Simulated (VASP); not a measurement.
# TiSi2 (Fddd) in VASP: a series of runs

Runs on TiSi2. Level: PBE. Tasks: electric field gradients.

Everything below comes from runs of VASP 6.6.1. Logs are shortened: lines on timing, memory, paths and dates and some standing lists are left out, and cuts for length are marked.

### 1 The cell of the first run

It takes space group Fddd (No. 70, orthorhombic). Conventional cell: a = 4.678 Å, b = 8.071 Å, c = 8.523 Å, α = 90.00°, β = 90.00°, γ = 90.00°. Ti (site symmetry 222) has 10 Si at 2.52 to 2.70 Å and 4 Ti at 3.16 Å within 3.3 Å. Si (site symmetry 2) has 5 Ti at 2.52 to 2.70 Å and 9 Si at 2.52 to 3.16 Å within 3.3 Å.

### 2 Electric field gradients, PBE (equal xx and yy strain of -2 %)

File INCAR:

```
ALGO = Normal ; EDIFF = 1E-8
ENCUT = 520 ; GGA = PE
ISIF = 2 ; ISMEAR = -1
LASPH = T ; LCHARG = F
LEFG = T ; LREAL = F
LWAVE = F ; NBANDS = 29
NELM = 80 ; PREC = Accurate
SIGMA = 0.08
```

File KPOINTS:

```
k-points
0
Gamma
  8 8 8
```

File POSCAR:

```
TiSi2
1.0
    0.0000000000      4.0356400000      4.2615000000
    2.3387700000      0.0000000000      4.2615000000
    2.3387700000      4.0356400000      0.0000000000
Ti Si
2 4
Direct
    0.7500000000      0.7500000000      0.7500000000
    0.5000000000      0.5000000000      0.5000000000
    0.0830000000      0.4170000000      0.0830000000
    0.4170000000      0.0830000000      0.4170000000
    0.1670000000      0.8330000000      0.1670000000
    0.8330000000      0.1670000000      0.8330000000
```

Potentials or basis: VASP PAW PBE potentials, release 64 (Ti_sv, Si).

Run with:

```
$ cat potpaw_PBE.64/Ti_sv/POTCAR potpaw_PBE.64/Si/POTCAR > POTCAR
$ mpirun -np 1 vasp_std > vasp.out
```

OUTCAR:

```text
EDIFF = 1E-8
   ENCUT = 520
   GGA = PE
   ISIF = 2
   ISMEAR = -1
   LASPH = T
   LREAL = F
   NELM = 80
   PREC = Accurate

 ion  position               nearest neighbor table
   1  0.750  0.750  0.750-   6 2.52   5 2.52   6 2.52   5 2.52   3 2.69   4 2.69   4 2.70   4 2.70
                             3 2.70   3 2.70
   2  0.500  0.500  0.500-   3 2.52   4 2.52   3 2.52   4 2.52   5 2.69   6 2.69   5 2.70   5 2.70
                             6 2.70   6 2.70
   3  0.083  0.417  0.083-   2 2.52   2 2.52   5 2.52   5 2.52   1 2.69   4 2.70   4 2.70   4 2.70
                             1 2.70   1 2.70
   4  0.417  0.083  0.417-   2 2.52   2 2.52   6 2.52   6 2.52   1 2.69   3 2.70   3 2.70   3 2.70
                             1 2.70   1 2.70
   5  0.167  0.833  0.167-   1 2.52   1 2.52   3 2.52   3 2.52   2 2.69   6 2.70   6 2.70   6 2.70
                             2 2.70   2 2.70
   6  0.833  0.167  0.833-   1 2.52   1 2.52   4 2.52   4 2.52   2 2.69   5 2.70   5 2.70   5 2.70
                             2 2.70   2 2.70

  LATTYP: Found a face centered orthorhombic cell.
 ALAT       =     4.6775400000
 B/A-ratio  =     1.7255394930
 C/A-ratio  =     1.8221116228

  Lattice vectors:

 A1 = (   0.0000000000,   4.0356400000,   4.2615000000)
 A2 = (   2.3387700000,   0.0000000000,   4.2615000000)
 A3 = (   2.3387700000,   4.0356400000,   0.0000000000)

Analysis of symmetry for initial positions (statically):
=====================================================================
 Subroutine PRICEL returns:
 Original cell was already a primitive cell.

 Routine SETGRP: Setting up the symmetry group for a
 face centered orthorhombic supercell.

 Subroutine GETGRP returns: Found  8 space group operations
 (whereof  4 operations were pure point group operations)
 out of a pool of  8 trial point group operations.

The static configuration has the point symmetry D_2 .
 The point group associated with its full space group is D_2h.

Analysis of symmetry for dynamics (positions and initial velocities):
=====================================================================
 Subroutine PRICEL returns:
 Original cell was already a primitive cell.

[... 163 lines left out ...]

 E-fermi :  10.7365     XC(G=0): -11.9271

 val. band max:       10.7292371075   @ k =  -0.1250   0.1250   0.2500
 cond. band min:      10.7430871653   @ k =  -0.1250   0.1250   0.1250
 fundamental gap:      0.0138500578
 Fermi energy:        10.7364660723

 k-point     1 :       0.0000    0.0000    0.0000
  band No.  band energies     occupation
      1     -45.4018      2.00000
      2     -45.3680      2.00000
      3     -21.8333      2.00000
      4     -21.7825      2.00000
      5     -21.7039      2.00000
      6     -21.6880      2.00000
[... 757 lines left out ...]
     28      14.8065      0.00000
     29      15.2226      0.00000

 [... further k-points ...]
[... 5 lines left out ...]
  --------------------------------------------------------------------------------------
  -------------------------------------------------------------------------------------
  Total        5.5509278      5.0690998      2.1444785      0.0000000      0.0000000      0.0000000
  in kB      110.5563617    100.9599218     42.7110118      0.0000000      0.0000000      0.0000000
  external PRESSURE =      84.7424317 kB  Pullay stress =       0.0000000 kB

 VOLUME and BASIS-vectors are now :
 -----------------------------------------------------------------------------
  energy-cutoff  :      520.00
  volume of cell :       80.44
      direct lattice vectors                 reciprocal lattice vectors
     0.000000000  4.035640000  4.261500000    -0.213787589  0.123896086  0.117329579
     2.338770000  0.000000000  4.261500000     0.213787589 -0.123896086  0.117329579
     2.338770000  4.035640000  0.000000000     0.213787589  0.123896086 -0.117329579

 POSITION                                       TOTAL-FORCE (eV/Angst)
 -----------------------------------------------------------------------------------
      3.50815      6.05346      6.39225         0.000000     -0.000000     -0.000000
      2.33877      4.03564      4.26150        -0.000000     -0.000000      0.000000
      1.16938      0.66992      2.13075         0.000000      0.246368      0.000000
      1.16938      3.36572      2.13075         0.000000     -0.246368      0.000000
      2.33877      1.34790      4.26150         0.000000     -0.246368     -0.000000
      2.33877      6.72338      4.26150         0.000000      0.246368     -0.000000
 -----------------------------------------------------------------------------------
    total drift:                               -0.000000     -0.000000      0.000000

  FREE ENERGIE OF THE ION-ELECTRON SYSTEM (eV)
  ---------------------------------------------------
  free  energy   TOTEN  =       -40.5758165529 eV

  energy  without entropy=      -40.5326339113  energy(sigma->0) =      -40.55422523

 Electric field gradients (V/A^2)
---------------------------------------------------------------------
 ion       V_xx      V_yy      V_zz      V_xy      V_xz      V_yz
---------------------------------------------------------------------
   1      -7.089     4.984     2.104    -0.002     0.000     0.000
   2      -7.089     4.984     2.104    -0.002     0.000     0.000
   3      -0.605    10.311    -9.706    -0.000    26.117     0.000
   4      -0.605    10.311    -9.706    -0.000   -26.118     0.000
   5      -0.605    10.311    -9.706    -0.000    26.117     0.000
   6      -0.605    10.311    -9.706    -0.000   -26.118     0.000
---------------------------------------------------------------------

 Electric field gradients after diagonalization (V/A^2)
 (convention: |V_zz| > |V_xx| > |V_yy|)
----------------------------------------------------------------------
 ion       V_xx      V_yy      V_zz     asymmetry (V_yy - V_xx)/ V_zz
----------------------------------------------------------------------
   1       4.984     2.104    -7.089       0.406
   2       4.984     2.104    -7.089       0.406
   3      21.355    10.311   -31.667       0.349
   4      21.356    10.311   -31.667       0.349
   5      21.355    10.311   -31.667       0.349
   6      21.356    10.311   -31.667       0.349
----------------------------------------------------------------------

           NMR quadrupolar parameters

 Cq : quadrupolar parameter    Cq=e*Q*V_zz/h
 eta: asymmetry parameters     (V_yy - V_xx)/ V_zz
 Q  : nuclear electric quadrupole moment in mb (millibarn)
----------------------------------------------------------------------
 ion       Cq(MHz)       eta       Q (mb)
----------------------------------------------------------------------
   1      -0.017       0.406       1.000
   2      -0.017       0.406       1.000
   3      -0.077       0.349       1.000
   4      -0.077       0.349       1.000
   5      -0.077       0.349       1.000
   6      -0.077       0.349       1.000
----------------------------------------------------------------------
```

Run time: 5.4 min. Hardware: 1 thread of Intel Xeon Platinum 8488C (Sapphire Rapids), shared host; peak memory 0.35 GiB.

Results:

```
Free energy                             : -40.5758 eV
Pressure                                : 8.5 GPa
Largest force                           : 0.246 eV/Å
Band gap on the k mesh                  : zero (bands 20 and 21 overlap by 1.91 eV)
Largest electric field gradient by atom : Ti -7.1; Si -31.7 V/Å²
```

Forces on the atoms (eV/Å):
```
Ti   0.000  0.000  0.000
Ti   0.000  0.000  0.000
Si   0.000  0.246  0.000
Si   0.000 -0.246  0.000
Si   0.000 -0.246  0.000
Si   0.000  0.246  0.000
```

Electric field gradients, principal values (V/Å²):
```csv
atom,least,middle,greatest (by size)
1 Ti,2.104,4.984,-7.089
2 Ti,2.104,4.984,-7.089
3 Si,10.311,21.355,-31.667
4 Si,10.311,21.356,-31.667
5 Si,10.311,21.355,-31.667
6 Si,10.311,21.356,-31.667
```

Caveat: the cell differs from its parent crystal (equal xx and yy strain of -2 %); the stress differs along the axes, from 4 to 11 GPa; without QUAD_EFG the Cq values of the log hold for a quadrupole moment of 1 mb, not for the nuclei.

### 3 Electric field gradients, PBE (zz strain of -1 %)

File INCAR:

```
SYSTEM = TiSi2
  PREC = Accurate
  ENCUT = 520
  EDIFF = 1E-8
  ISMEAR = -1
  SIGMA = 0.08
  LREAL = .FALSE.
  LASPH = .TRUE.
  NELM = 100
  ALGO = Normal
  ISIF = 2
  LWAVE = .FALSE.
  LCHARG = .FALSE.
  GGA = PE
  LEFG = .TRUE.
  NBANDS = 29
```

File KPOINTS:

```
regular mesh
0
G
  8 8 8
  0 0 0
```

POSCAR, as its differences from that of step 2:

```diff
@@ -2,5 +2,5 @@
 1.0
-    0.0000000000      4.0356400000      4.2615000000
-    2.3387700000      0.0000000000      4.2615000000
-    2.3387700000      4.0356400000      0.0000000000
+    0.0000000000      4.1180000000      4.2188850000
+    2.3865000000      0.0000000000      4.2188850000
+    2.3865000000      4.1180000000      0.0000000000
 Ti Si
```

Potentials or basis: VASP PAW PBE potentials, release 64 (Ti_sv, Si).

Run with:

```
$ cat potpaw_PBE.64/Ti_sv/POTCAR potpaw_PBE.64/Si/POTCAR > POTCAR
$ mpirun -np 1 vasp_std > vasp.out
```

OUTCAR:

```text
SYSTEM = TiSi2
   PREC = Accurate
   ENCUT = 520
   EDIFF = 1E-8
   ISMEAR = -1
   LREAL = .FALSE.
   LASPH = .TRUE.
   NELM = 100
   ISIF = 2
   GGA = PE

 ion  position               nearest neighbor table
   1  0.750  0.750  0.750-   6 2.52   5 2.52   6 2.52   5 2.52   3 2.74   4 2.74   4 2.75   4 2.75
                             3 2.75   3 2.75
   2  0.500  0.500  0.500-   3 2.52   4 2.52   3 2.52   4 2.52   5 2.74   6 2.74   5 2.75   5 2.75
                             6 2.75   6 2.75
   3  0.083  0.417  0.083-   2 2.52   2 2.52   5 2.52   5 2.52   1 2.74   4 2.75   4 2.75   4 2.75
                             1 2.75   1 2.75
   4  0.417  0.083  0.417-   2 2.52   2 2.52   6 2.52   6 2.52   1 2.74   3 2.75   3 2.75   3 2.75
                             1 2.75   1 2.75
   5  0.167  0.833  0.167-   1 2.52   1 2.52   3 2.52   3 2.52   2 2.74   6 2.75   6 2.75   6 2.75
                             2 2.75   2 2.75
   6  0.833  0.167  0.833-   1 2.52   1 2.52   4 2.52   4 2.52   2 2.74   5 2.75   5 2.75   5 2.75
                             2 2.75   2 2.75

  LATTYP: Found a face centered orthorhombic cell.
 ALAT       =     4.7730000000
 B/A-ratio  =     1.7255394930
 C/A-ratio  =     1.7678126964

  Lattice vectors:

 A1 = (   0.0000000000,   4.1180000000,   4.2188850000)
 A2 = (   2.3865000000,   0.0000000000,   4.2188850000)
 A3 = (   2.3865000000,   4.1180000000,   0.0000000000)

Analysis of symmetry for initial positions (statically):
=====================================================================
 Subroutine PRICEL returns:
 Original cell was already a primitive cell.

 Routine SETGRP: Setting up the symmetry group for a
 face centered orthorhombic supercell.

 Subroutine GETGRP returns: Found  8 space group operations
 (whereof  4 operations were pure point group operations)
[... 958 lines left out ...]
  in kB       37.3436255     21.3583924     65.7673822      0.0000000      0.0000000      0.0000000
  external PRESSURE =      41.4898000 kB  Pullay stress =       0.0000000 kB

 VOLUME and BASIS-vectors are now :
 -----------------------------------------------------------------------------
  energy-cutoff  :      520.00
  volume of cell :       82.92
      direct lattice vectors                 reciprocal lattice vectors
     0.000000000  4.118000000  4.218885000    -0.209511837  0.121418164  0.118514726
     2.386500000  0.000000000  4.218885000     0.209511837 -0.121418164  0.118514726
     2.386500000  4.118000000  0.000000000     0.209511837  0.121418164 -0.118514726

 POSITION                                       TOTAL-FORCE (eV/Angst)
 -----------------------------------------------------------------------------------
      3.57975      6.17700      6.32833        -0.000000     -0.000000     -0.000000
      2.38650      4.11800      4.21889         0.000000     -0.000000      0.000000
      1.19325      0.68359      2.10944         0.000000      0.191959     -0.000000
      1.19325      3.43441      2.10944         0.000000     -0.191959     -0.000000
      2.38650      1.37541      4.21889        -0.000000     -0.191959     -0.000000
      2.38650      6.86059      4.21889        -0.000000      0.191959     -0.000000
 -----------------------------------------------------------------------------------
    total drift:                               -0.000000     -0.000000      0.000000

  FREE ENERGIE OF THE ION-ELECTRON SYSTEM (eV)
  ---------------------------------------------------
  free  energy   TOTEN  =       -40.6850781850 eV

  energy  without entropy=      -40.6426527889  energy(sigma->0) =      -40.66386549

 Electric field gradients (V/A^2)
---------------------------------------------------------------------
 ion       V_xx      V_yy      V_zz      V_xy      V_xz      V_yz
---------------------------------------------------------------------
   1      -0.460    12.983   -12.524    -0.002    -0.001     0.000
   2      -0.460    12.983   -12.524    -0.002    -0.001     0.000
   3       2.189    14.506   -16.694    -0.000    27.884     0.000
   4       2.189    14.506   -16.694    -0.000   -27.884    -0.000
   5       2.189    14.506   -16.694    -0.000    27.884     0.000
   6       2.189    14.506   -16.694    -0.000   -27.884    -0.000
---------------------------------------------------------------------

 Electric field gradients after diagonalization (V/A^2)
 (convention: |V_zz| > |V_xx| > |V_yy|)
----------------------------------------------------------------------
 ion       V_xx      V_yy      V_zz     asymmetry (V_yy - V_xx)/ V_zz
----------------------------------------------------------------------
   1     -12.524    -0.460    12.983       0.929
   2     -12.524    -0.460    12.983       0.929
   3      22.186    14.506   -36.692       0.209
   4      22.186    14.506   -36.692       0.209
   5      22.186    14.506   -36.692       0.209
   6      22.186    14.506   -36.692       0.209
----------------------------------------------------------------------

           NMR quadrupolar parameters

 Cq : quadrupolar parameter    Cq=e*Q*V_zz/h
 eta: asymmetry parameters     (V_yy - V_xx)/ V_zz
 Q  : nuclear electric quadrupole moment in mb (millibarn)
----------------------------------------------------------------------
 ion       Cq(MHz)       eta       Q (mb)
----------------------------------------------------------------------
   1       0.031       0.929       1.000
   2       0.031       0.929       1.000
   3      -0.089       0.209       1.000
   4      -0.089       0.209       1.000
   5      -0.089       0.209       1.000
   6      -0.089       0.209       1.000
----------------------------------------------------------------------
```

OSZICAR:

```text
N       E                     dE             d eps       ncg     rms          rms(c)
DAV:   1     0.391482100407E+03    0.39148E+03   -0.18857E+04  5510   0.147E+03
DAV:   2     0.211567372948E+01   -0.38937E+03   -0.37847E+03  5520   0.431E+02
DAV:   3    -0.406971507427E+02   -0.42813E+02   -0.41964E+02  9200   0.120E+02
DAV:   4    -0.439665772772E+02   -0.32694E+01   -0.32515E+01  7879   0.299E+01
DAV:   5    -0.441727172421E+02   -0.20614E+00   -0.20607E+00  8401   0.641E+00    0.190E+01
DAV:   6    -0.412829769688E+02    0.28897E+01   -0.30533E+01  7792   0.398E+01    0.689E+00
DAV:   7    -0.407614862356E+02    0.52149E+00   -0.57781E+00  7434   0.180E+01    0.533E+00
DAV:   8    -0.406980081751E+02    0.63478E-01   -0.72991E-01  7661   0.677E+00    0.126E+00
DAV:   9    -0.406842763268E+02    0.13732E-01   -0.13604E-01  7504   0.308E+00    0.510E-01
DAV:  10    -0.406853057025E+02   -0.10294E-02   -0.59111E-03  7465   0.567E-01    0.223E-01
DAV:  11    -0.406852077337E+02    0.97969E-04   -0.47496E-03  8535   0.518E-01    0.156E-01
DAV:  12    -0.406850793880E+02    0.12835E-03   -0.98253E-04  7615   0.248E-01    0.139E-02
DAV:  13    -0.406850788891E+02    0.49884E-06   -0.22861E-05  7062   0.410E-02    0.146E-02
DAV:  14    -0.406850782864E+02    0.60273E-06   -0.22683E-06  7318   0.127E-02    0.329E-03
DAV:  15    -0.406850781034E+02    0.18299E-06   -0.83267E-07  8203   0.636E-03    0.493E-04
DAV:  16    -0.406850781317E+02   -0.28274E-07   -0.36842E-08  6510   0.130E-03    0.527E-04
DAV:  17    -0.406850781786E+02   -0.46919E-07   -0.28090E-09  4157   0.450E-04    0.237E-04
DAV:  18    -0.406850781850E+02   -0.64447E-08   -0.20089E-09  4008   0.359E-04
   1 F= -.40685078E+02 E0= -.40663865E+02  d E =-.424254E-01
```

Run time: 5 min. Hardware: 1 thread of Intel Xeon Platinum 8259CL at 2.50GHz (Skylake/Cascade Lake), shared host; peak memory 0.35 GiB.

Results:

* Free energy: -40.6851 eV
* Pressure: 4.1 GPa
* Largest force: 0.192 eV/Å
* Band gap on the k mesh: zero (bands 20 and 21 overlap by 1.87 eV)
* Largest electric field gradient by atom: Ti +13.0; Si -36.7 V/Å²

Forces in eV/Å, atoms in the order of the input:
```
Ti   0.000  0.000  0.000
Ti   0.000  0.000  0.000
Si   0.000  0.192  0.000
Si   0.000 -0.192  0.000
Si   0.000 -0.192  0.000
Si   0.000  0.192  0.000
```

Levels at points of the mesh, in eV from the Fermi level:
```csv
k point,band 16,band 17,band 18,band 19,band 20,band 21,band 22,band 23,band 24,band 25
"(0.00, 0.00, 0.00)",-2.56,-2.23,-2.00,-1.76,-1.54,-0.94,2.07,3.19,3.42,3.43
"(0.50, 0.00, 0.00)",-2.48,-1.97,-1.13,-0.05,0.17,1.04,1.40,1.83,2.26,2.67
"(0.50, 0.50, 0.00)",-3.00,-1.64,-1.64,-1.05,-1.05,0.90,0.90,3.25,3.25,3.47
"(0.50, 0.00, 0.50)",-2.40,-2.37,-2.37,-0.89,-0.89,1.27,1.27,3.38,3.38,3.46
"(0.00, 0.50, 0.50)",-1.28,-1.26,-1.26,-0.69,-0.69,0.98,0.98,2.35,2.35,3.12
```

Electric field gradients, principal values (V/Å²):
```tsv
atom	least	middle	greatest (by size)
1 Ti	-0.460	-12.524	12.983
2 Ti	-0.460	-12.524	12.983
3 Si	14.506	22.186	-36.692
4 Si	14.506	22.186	-36.692
5 Si	14.506	22.186	-36.692
6 Si	14.506	22.186	-36.692
```

Caveat: the cell differs from its parent crystal (zz strain of -1 %); the cell stands under pressure; without QUAD_EFG the Cq values of the log hold for a quadrupole moment of 1 mb, not for the nuclei.
